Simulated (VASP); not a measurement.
# ZrB2 (P6/mmm) in VASP: further runs, part 2 of 2

VASP 6.6.1. The steps go on from the part before.

## 5. Relaxation of shape and atoms at fixed volume, r2SCAN+rVV10 (10.04 Å³/atom)

This run uses another cell than the first one, of 10.04 Å³/atom.

The input, POSCAR:

```
ZrB2
1.0
    3.1454537560      0.0000000000      0.0000000000
   -1.5727268780      2.7240428592      0.0000000000
    0.0000000000      0.0000000000      3.5140351330
Zr B
1 2
Direct
    0.0000000000      0.0000000000      0.0000000000
    0.3333333333      0.6666666667      0.5000000000
    0.6666666667      0.3333333333      0.5000000000
```

The input, INCAR.step1:

```
ALGO = Normal
EDIFF = 1E-4
ENCUT = 600
GGA = PE
ISMEAR = 0
LASPH = True
LCHARG = False
LREAL = False
LWAVE = True
NELM = 80
PREC = Accurate
SIGMA = 0.05
```

The input, INCAR.step2:

```
ALGO = Normal
BPARAM = 11.95
CPARAM = 0.0093
EDIFF = 1E-7
EDIFFG = -0.01
ENCUT = 600
IBRION = 2
ISIF = 4
ISMEAR = 0
ISTART = 1
IVDW_NL = 2
LASPH = True
LCHARG = False
LMIXTAU = True
LREAL = False
LUSE_VDW = True
LWAVE = False
METAGGA = R2SCAN
NELM = 80
NSW = 60
PREC = Accurate
SIGMA = 0.05
```

The input, KPOINTS:

```
k-points
0
Gamma
  8 8 8
```

The run is started by

```sh
$ cat potpaw_PBE.64/Zr_sv/POTCAR potpaw_PBE.64/B/POTCAR > POTCAR
$ cp INCAR.step1 INCAR
$ mpirun -np 1 vasp_std > vasp.out
$ cp INCAR.step2 INCAR
$ mpirun -np 1 vasp_std > vasp.out
```

Run time: 2.8 min. Hardware: 1 thread of Oxide Virtual Turin-like, shared host; peak memory 0.24 GiB.

The run converged. Its results:

```
Free energy               : -40.4248 eV
Energy gained by relaxing : 0.0 meV/atom
Ionic steps               : 2
Pressure after relaxing   : 5.4 GPa
Band gap on the k mesh    : zero (bands 9 and 10 overlap by 0.67 eV)
```

Final structure:
```yaml
crystal:
  lattice:
    - [3.14659, 0.00000, 0.00000]
    - [-1.57329, 2.72503, 0.00000]
    - [0.00000, 0.00000, 3.51150]
  atoms:
    - { symbol: Zr, position: [0.00000, 0.00000, 0.00000] }
    - { symbol: B, position: [0.33333, 0.66667, 0.50000] }
    - { symbol: B, position: [0.66667, 0.33333, 0.50000] }
```

Levels at points of the mesh, in eV from the Fermi level:
| k point | band 5 | band 6 | band 7 | band 8 | band 9 | band 10 | band 11 | band 12 | band 13 |
| --- | --- | --- | --- | --- | --- | --- | --- | --- | --- |
| (0.00, 0.00, 0.00) | -13.71 | -2.78 | -2.78 | -2.70 | -2.57 | 3.76 | 3.76 | 4.58 | 4.58 |
| (0.50, 0.00, 0.00) | -9.62 | -9.21 | -4.19 | -3.29 | -2.82 | 2.36 | 2.55 | 5.35 | 5.45 |
| (0.00, 0.00, 0.50) | -11.55 | -7.45 | -1.02 | -1.02 | 0.41 | 0.41 | 0.92 | 0.92 | 2.06 |
| (0.50, 0.00, 0.50) | -10.74 | -7.55 | -4.94 | -4.43 | -2.18 | 4.12 | 4.35 | 5.74 | 6.74 |

Caveat: the PAW data sets were made with another functional, which shifts forces and pressure a little.

## 6. Relaxation of shape and atoms at fixed volume, r2SCAN (10.08 Å³/atom)

This run uses another cell than the first one, of 10.08 Å³/atom.

The input, POSCAR:

```
ZrB2
1.0
    3.1479420755      0.0000000000      0.0000000000
   -1.5739710377      2.7261978070      0.0000000000
    0.0000000000      0.0000000000      3.5224156310
Zr B
1 2
Direct
    0.0000000000      0.0000000000      0.0000000000
    0.3333333333      0.6666666667      0.5000000000
    0.6666666667      0.3333333333      0.5000000000
```

The input, INCAR.step1:

```
SYSTEM = ZrB2
PREC = Accurate
ENCUT = 600
ISMEAR = 0
SIGMA = 0.05
LREAL = .FALSE.
LASPH = .TRUE.
NELM = 60
GGA = PE
ALGO = Normal
EDIFF = 1E-4
LWAVE = .TRUE.
LCHARG = .FALSE.
```

The input, INCAR.step2:

```
SYSTEM = ZrB2
PREC = Accurate
ENCUT = 600
EDIFF = 1E-7
ISMEAR = 0
SIGMA = 0.05
LREAL = .FALSE.
LASPH = .TRUE.
NELM = 60
ALGO = Normal
ISIF = 4
LWAVE = .FALSE.
LCHARG = .FALSE.
METAGGA = R2SCAN
LMIXTAU = .TRUE.
IBRION = 2
NSW = 60
EDIFFG = -0.01
ISTART = 1
```

The input, KPOINTS:

```
Automatic mesh
0
G
  8 8 8
  0 0 0
```

Potentials or basis: VASP PAW PBE potentials, release 64 (Zr_sv, B).

The run is started by

```sh
$ cat potpaw_PBE.64/Zr_sv/POTCAR potpaw_PBE.64/B/POTCAR > POTCAR
$ cp INCAR.step1 INCAR
$ mpirun -np 1 vasp_std > vasp.out
$ cp INCAR.step2 INCAR
$ mpirun -np 1 vasp_std > vasp.out
```

It took 2.2 min on 1 thread of Oxide Virtual Turin-like, shared host; peak memory 0.15 GiB.

It converged, with:

```yaml
Free_energy: -40.6238 eV
Energy_gained_by_relaxing: 0.0 meV/atom
Ionic_steps: 2
Pressure_after_relaxing: 5.2 GPa
Band_gap_on_the_k_mesh: zero (bands 9 and 10 overlap by 0.67 eV)
```

Final structure:
```cif
data_structure
_symmetry_space_group_name_H-M 'P 1'
_symmetry_Int_Tables_number 1
_cell_length_a 3.1499
_cell_length_b 3.1499
_cell_length_c 3.5181
_cell_angle_alpha 90.000
_cell_angle_beta 90.000
_cell_angle_gamma 120.000
_cell_volume 30.23
loop_
_atom_site_label
_atom_site_type_symbol
_atom_site_fract_x
_atom_site_fract_y
_atom_site_fract_z
_atom_site_occupancy
Zr1 Zr 0.00000 0.00000 0.00000 1
B1 B 0.33333 0.66667 0.50000 1
B2 B 0.66667 0.33333 0.50000 1
```

Levels at points of the mesh, in eV from the Fermi level:
| k point | band 6 | band 7 | band 8 | band 9 | band 10 | band 11 | band 12 | band 13 |
| --- | --- | --- | --- | --- | --- | --- | --- | --- |
| (0.00, 0.00, 0.00) | -2.77 | -2.77 | -2.68 | -2.59 | 3.73 | 3.73 | 4.55 | 4.55 |
| (0.50, 0.00, 0.00) | -9.21 | -4.18 | -3.29 | -2.80 | 2.34 | 2.53 | 5.32 | 5.41 |
| (0.00, 0.00, 0.50) | -7.43 | -1.02 | -1.02 | 0.42 | 0.42 | 0.91 | 0.91 | 2.03 |
| (0.50, 0.00, 0.50) | -7.55 | -4.92 | -4.41 | -2.19 | 4.08 | 4.34 | 5.70 | 6.68 |

Caveat: the PAW data sets were made with another functional, which shifts forces and pressure a little.

## 7. Summary

```tsv
task	level	cell	cutoff (eV)	gap on the mesh (eV)	pressure (GPa)
single point	r2SCAN+rVV10	a = 3.186, b = 3.186, c = 3.565 Å, angles 90.0, 90.0, 120.0°, 3 atoms	520	none	-4.4
single point	r2SCAN	a = 3.208, b = 3.208, c = 3.599 Å, angles 90.0, 90.0, 120.0°, 3 atoms	520	none	-8.7
single point	r2SCAN+rVV10	a = 3.205, b = 3.205, c = 3.591 Å, angles 90.0, 90.0, 120.0°, 3 atoms	520	none	-8.7
relaxation of shape and atoms at fixed volume	r2SCAN+rVV10	relaxed from a = 3.145, b = 3.145, c = 3.514 Å, angles 90.0, 90.0, 120.0°, 3 atoms	600	none	5.4
relaxation of shape and atoms at fixed volume	r2SCAN	relaxed from a = 3.148, b = 3.148, c = 3.522 Å, angles 90.0, 90.0, 120.0°, 3 atoms	600	none	5.2
```

Alike in all rows: potentials or basis VASP PAW PBE potentials, release 64 (Zr_sv, B); no spin polarisation; k mesh 8 × 8 × 8; smearing gaussian 0.05 eV.

Caveats: the PAW data sets were made with another functional, which shifts forces and pressure a little; the cell stands under tension (at least some runs).

Total energies depend on the potentials used, so only differences within one code and one set of settings carry meaning.
